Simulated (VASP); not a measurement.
# Rb in VASP: single point with PBE

Aim: the single point of Rb with PBE.

Program: VASP 6.6.1. These are calculated values, not measurements. Logs are shortened: lines on timing, memory, paths and dates and some standing lists are left out, and cuts for length are marked.

## (1) The cell of the first run

The cell holds a sublattice, 2 atoms: a = 7.364 Å, b = 7.364 Å, c = 7.364 Å, α = 60.00°, β = 60.00°, γ = 60.00°.

## (2) Single point, PBE

INCAR

```
SYSTEM = Rb
PREC = Accurate ; ENCUT = 400
EDIFF = 1E-6 ; ISMEAR = 0
SIGMA = 0.1 ; LREAL = .FALSE.
LASPH = .TRUE. ; NELM = 120
ALGO = Normal ; ISIF = 2
LWAVE = .FALSE. ; LCHARG = .TRUE.
GGA = PE ; LELF = .TRUE.
LVHAR = .TRUE. ; NBANDS = 16
GGA_COMPAT = .FALSE.
```

KPOINTS

```
regular mesh
0
G
  4 4 4
  0 0 0
```

POSCAR

```
Rb
1.0
    0.0000000000      5.2070240000      5.2070240000
    5.2070240000      0.0000000000      5.2070240000
    5.2070240000      5.2070240000      0.0000000000
Rb
2
Direct
    0.7500000000      0.7500000000      0.7500000000
    0.2500000000      0.2500000000      0.2500000000
```

Potentials or basis: VASP PAW PBE potentials, release 64 (Rb_sv).

Command:

```bash
> cat potpaw_PBE.64/Rb_sv/POTCAR > POTCAR
> mpirun -np 1 vasp_std > vasp.out
```

OUTCAR:

```text
SYSTEM = Rb
   PREC = Accurate
   ENCUT = 400
   EDIFF = 1E-6
   ISMEAR = 0
   LREAL = .FALSE.
   LASPH = .TRUE.
   NELM = 120
   ISIF = 2
   GGA = PE

 ion  position               nearest neighbor table
   1  0.750  0.750  0.750-   2 5.21   2 5.21   2 5.21   2 5.21   2 5.21   2 5.21
   2  0.250  0.250  0.250-   1 5.21   1 5.21   1 5.21   1 5.21   1 5.21   1 5.21

  LATTYP: Found a face centered cubic cell.
 ALAT       =    10.4140480000

  Lattice vectors:

 A1 = (   0.0000000000,   5.2070240000,   5.2070240000)
 A2 = (   5.2070240000,   0.0000000000,   5.2070240000)
 A3 = (   5.2070240000,   5.2070240000,   0.0000000000)

Analysis of symmetry for initial positions (statically):
=====================================================================
 Subroutine PRICEL returns following result:

  LATTYP: Found a simple cubic cell.
 ALAT       =     5.2070240000

  Lattice vectors:

 A1 = (  -5.2070240000,   0.0000000000,   0.0000000000)
 A2 = (   0.0000000000,   0.0000000000,   5.2070240000)
 A3 = (   0.0000000000,   5.2070240000,   0.0000000000)

   2 primitive cells build up your supercell.

 Routine SETGRP: Setting up the symmetry group for a
 face centered cubic supercell.

 Subroutine GETGRP returns: Found 48 space group operations
 (whereof 48 operations were pure point group operations)
 out of a pool of 48 trial point group operations.

The static configuration has the point symmetry O_h .

Analysis of symmetry for dynamics (positions and initial velocities):
=====================================================================
 Subroutine PRICEL returns following result:

  LATTYP: Found a simple cubic cell.
 ALAT       =     5.2070240000

  Lattice vectors:

 A1 = (  -5.2070240000,   0.0000000000,   0.0000000000)
 A2 = (   0.0000000000,   0.0000000000,   5.2070240000)
 A3 = (   0.0000000000,   5.2070240000,   0.0000000000)

   2 primitive cells build up your supercell.

 Routine SETGRP: Setting up the symmetry group for a
 face centered cubic supercell.

 Subroutine GETGRP returns: Found 48 space group operations
 (whereof 48 operations were pure point group operations)
 out of a pool of 48 trial point group operations.

The dynamic configuration has the point symmetry O_h .

 Subroutine INISYM returns: Found 48 space group operations
 (whereof 48 operations are pure point group operations),
 and found     2 'primitive' translations

----------------------------------------------------------------------------------------

                                     Primitive cell

  volume of cell :     141.1786

  direct lattice vectors                    reciprocal lattice vectors
    -5.207024000  0.000000000  0.000000000    -0.192048279  0.000000000  0.000000000
     0.000000000  0.000000000  5.207024000     0.000000000  0.000000000  0.192048279
     0.000000000  5.207024000  0.000000000     0.000000000  0.192048279  0.000000000

  length of vectors
     5.207024000  5.207024000  5.207024000     0.192048279  0.192048279  0.192048279

  position of ions in fractional coordinates (direct lattice)
     0.500000000  0.500000000  0.500000000

  ion indices of the primitive-cell ions
   primitive index   ion index
                 1           1

----------------------------------------------------------------------------------------

 KPOINTS: regular mesh

Automatic generation of k-mesh.
 Grid dimensions read from file:
 generate k-points for:    4    4    4

 Generating k-lattice:

  Cartesian coordinates                     Fractional coordinates (reciprocal lattice)
    -0.024006035  0.024006035  0.024006035     0.250000000  0.000000000  0.000000000
     0.024006035 -0.024006035  0.024006035     0.000000000  0.250000000  0.000000000
     0.024006035  0.024006035 -0.024006035     0.000000000  0.000000000  0.250000000

  Length of vectors
     0.041579672  0.041579672  0.041579672

  Shift w.r.t. Gamma in fractional coordinates (k-lattice)
     0.000000000  0.000000000  0.000000000

 Subroutine IBZKPT returns following result:
 ===========================================

 Found      8 irreducible k-points:

 Following reciprocal coordinates:
            Coordinates               Weight
  0.000000  0.000000  0.000000      1.000000
  0.250000  0.000000  0.000000      8.000000
  0.500000  0.000000  0.000000      4.000000
  0.250000  0.250000  0.000000      6.000000
  0.500000  0.250000  0.000000     24.000000
 -0.250000  0.250000  0.000000     12.000000
  0.500000  0.500000  0.000000      3.000000
 -0.250000  0.500000  0.250000      6.000000
   k-points           NKPTS =      8   k-points in BZ     NKDIM =      8   number of bands    NBANDS=     16
   number of dos      NEDOS =    301   number of ions     NIONS =      2
   total plane-waves  NPLWV = 110592
   dimension x,y,z NGX =    48 NGY =   48 NGZ =   48
   dimension x,y,z NGXF=    96 NGYF=   96 NGZF=   96
   ions per type =               2
   NGX,Y,Z   is equivalent  to a cutoff of  10.84, 10.84, 10.84 a.u.
   NGXF,Y,Z  is equivalent  to a cutoff of  21.67, 21.67, 21.67 a.u.
 SYSTEM =  Rb
   PREC   = accura    normal or accurate (medium, high low for compatibility)
   ISTART =      0    job   : 0-new  1-cont  2-samecut
   ICHARG =      2    charge: 1-file 2-atom 10-const
   ISPIN  =      1    spin polarized calculation?
   LNONCOLLINEAR =      F non collinear calculations
   LSORBIT =      F    spin-orbit coupling
   LASPH  =      T    aspherical Exc in radial PAW
   ENCUT  =  400.0 eV  29.40 Ry    5.42 a.u.  12.01 12.01 12.01*2*pi/ulx,y,z
   NELM   =    120;   NELMIN=  2; NELMDL= -5     # of ELM steps
   EDIFF  = 0.1E-05   stopping-criterion for ELM
   LREAL  =      F    real-space projection
[... 7 lines left out ...]
   TEBEG  =    0.0;   TEEND  =   0.0 temperature during run
   PSTRESS=    0.0 pullay stress
   NELECT =      18.0000    total number of electrons
   NUPDOWN=      -1.0000    fix difference up-down
   EMIN   =  10.00;   EMAX   =-10.00  energy-range for DOS
   EFERMI =   0.00;   METHOD = LEGACY
   ISMEAR =     0;   SIGMA  =   0.10  broadening in eV -4-tet -1-fermi 0-gaus
   EFERMI_NEDOS =   21; number of points for ismear=-14 and -15
   IALGO  =     38    algorithm
   IMIX   =      4    mixing-type and parameters
     AMIX     =   0.40;   BMIX     =  1.00
     AMIX_MAG =   1.60;   BMIX_MAG =  1.00
  volume/ion in A,a.u.               =     141.18       952.72
  Fermi-wavevector in a.u.,A,eV,Ry     =   0.653982  1.235848  5.819117  0.427693
  Thomas-Fermi vector in A             =   1.724396
   LORBIT       =      0    0 simple, 1 ext, 2 COOP (PROOUT), +10 PAW based schemes
   GGA     = PE    functional components
   LHFCALC =     F    Hartree Fock is set to
   AEXX    =    0.0000 exact exchange contribution
   IVDW    =     0    specifies the selected vdW correction
   LEPSILON=     F    determine dielectric tensor
   LRPA    =     F    only Hartree local field effects (RPA)
 non-spin polarized calculation
 Gauss-broadening in eV      SIGMA  =   0.10
  energy-cutoff  :      400.00
  volume of cell :      282.36
 maximum number of plane-waves:      5133
   NGX = 25   NGY = 25   NGZ = 25

 number of electron      18.0000001 magnetization

 Free energy of the ion-electron system (eV)
  ---------------------------------------------------
  ext. energy  EPLUGINS =         0.00000000
  ---------------------------------------------------
  free energy    TOTEN  =        -1.58316263 eV

  energy without entropy =       -1.57511349  energy(sigma->0) =       -1.57913806

 E-fermi :  -0.5869     XC(G=0):  -4.4926

 val. band max:       -0.9422149377   @ k =   0.5000   0.5000   0.0000
 cond. band min:      -0.5070335232   @ k =  -0.2500   0.5000   0.2500
 fundamental gap:      0.4351814146
 Fermi energy:        -0.5868533944

 k-point     1 :       0.0000    0.0000    0.0000
  band No.  band energies     occupation
      1     -30.0056      2.00000
      2     -30.0033      2.00000
      3     -14.0892      2.00000
      4     -14.0892      2.00000
      5     -14.0892      2.00000
      6     -14.0621      2.00000
[... 8 lines left out ...]
     15       2.1985      0.00000
     16       2.1985      0.00000

 k-point     2 :       0.2500    0.0000    0.0000
  band No.  band energies     occupation
      1     -30.0053      2.00000
      2     -30.0036      2.00000
      3     -14.0857      2.00000
      4     -14.0853      2.00000
      5     -14.0853      2.00000
      6     -14.0666      2.00000
[... 8 lines left out ...]
     15       1.6383      0.00000
     16       2.2979      0.00000

 k-point     3 :       0.5000    0.0000    0.0000
  band No.  band energies     occupation
      1     -30.0044      2.00000
      2     -30.0044      2.00000
      3     -14.0766      2.00000
      4     -14.0766      2.00000
      5     -14.0759      2.00000
      6     -14.0759      2.00000
[... 8 lines left out ...]
     15       1.7359      0.00000
     16       1.7359      0.00000

 k-point     4 :       0.2500    0.2500    0.0000
  band No.  band energies     occupation
      1     -30.0052      2.00000
      2     -30.0037      2.00000
      3     -14.0909      2.00000
      4     -14.0909      2.00000
      5     -14.0793      2.00000
      6     -14.0730      2.00000
[... 8 lines left out ...]
     15       1.6963      0.00000
     16       2.6737      0.00000

 k-point     5 :       0.5000    0.2500    0.0000
  band No.  band energies     occupation
      1     -30.0047      2.00000
      2     -30.0042      2.00000
      3     -14.0903      2.00000
      4     -14.0880      2.00000
      5     -14.0877      2.00000
      6     -14.0644      2.00000
[... 8 lines left out ...]
     15       1.8353      0.00000
     16       2.6133      0.00000

 k-point     6 :      -0.2500    0.2500    0.0000
  band No.  band energies     occupation
      1     -30.0048      2.00000
      2     -30.0041      2.00000
      3     -14.0927      2.00000
      4     -14.0779      2.00000
      5     -14.0774      2.00000
      6     -14.0748      2.00000
[... 8 lines left out ...]
     15       2.0187      0.00000
     16       2.4215      0.00000

 k-point     7 :       0.5000    0.5000    0.0000
  band No.  band energies     occupation
      1     -30.0048      2.00000
      2     -30.0041      2.00000
      3     -14.0963      2.00000
      4     -14.0926      2.00000
      5     -14.0926      2.00000
      6     -14.0594      2.00000
[... 8 lines left out ...]
     15       1.9523      0.00000
     16       2.8747      0.00000

 k-point     8 :      -0.2500    0.5000    0.2500
  band No.  band energies     occupation
      1     -30.0044      2.00000
      2     -30.0044      2.00000
      3     -14.0945      2.00000
      4     -14.0945      2.00000
      5     -14.0761      2.00000
      6     -14.0761      2.00000
[... 8 lines left out ...]
     15       1.8221      0.00000
     16       1.8221      0.00000

------------------------ aborting loop because EDIFF is reached ----------------------------------------

  FORCE on cell =-STRESS in cart. coord.  units (eV):
  Direction    XX          YY          ZZ          XY          YZ          ZX
  --------------------------------------------------------------------------------------
  -------------------------------------------------------------------------------------
  Total       -0.7080077     -0.7080077     -0.7080077     -0.0000000     -0.0000000      0.0000000
  in kB       -4.0174438     -4.0174438     -4.0174438     -0.0000000     -0.0000000      0.0000000
  external PRESSURE =      -4.0174438 kB  Pullay stress =       0.0000000 kB

 VOLUME and BASIS-vectors are now :
 -----------------------------------------------------------------------------
  energy-cutoff  :      400.00
  volume of cell :      282.36
      direct lattice vectors                 reciprocal lattice vectors
     0.000000000  5.207024000  5.207024000    -0.096024140  0.096024140  0.096024140
     5.207024000  0.000000000  5.207024000     0.096024140 -0.096024140  0.096024140
     5.207024000  5.207024000  0.000000000     0.096024140  0.096024140 -0.096024140

 POSITION                                       TOTAL-FORCE (eV/Angst)
 -----------------------------------------------------------------------------------
      7.81054      7.81054      7.81054        -0.000000      0.000000     -0.000000
      2.60351      2.60351      2.60351         0.000000     -0.000000      0.000000
 -----------------------------------------------------------------------------------
    total drift:                               -0.000000     -0.000000      0.000000

  FREE ENERGIE OF THE ION-ELECTRON SYSTEM (eV)
  ---------------------------------------------------
  free  energy   TOTEN  =        -1.5831626331 eV

  energy  without entropy=       -1.5751134942  energy(sigma->0) =       -1.57913806
```

Run time: 49 s. Hardware: 1 thread of Intel Xeon 8259CL, shared host; peak memory 0.29 GiB.

Results:

| Item | Value |
| --- | --- |
| Free energy | -1.5832 eV |
| Pressure | -0.4 GPa |
| Band gap on the k mesh | zero (bands 9 and 10 overlap by 0.54 eV) |
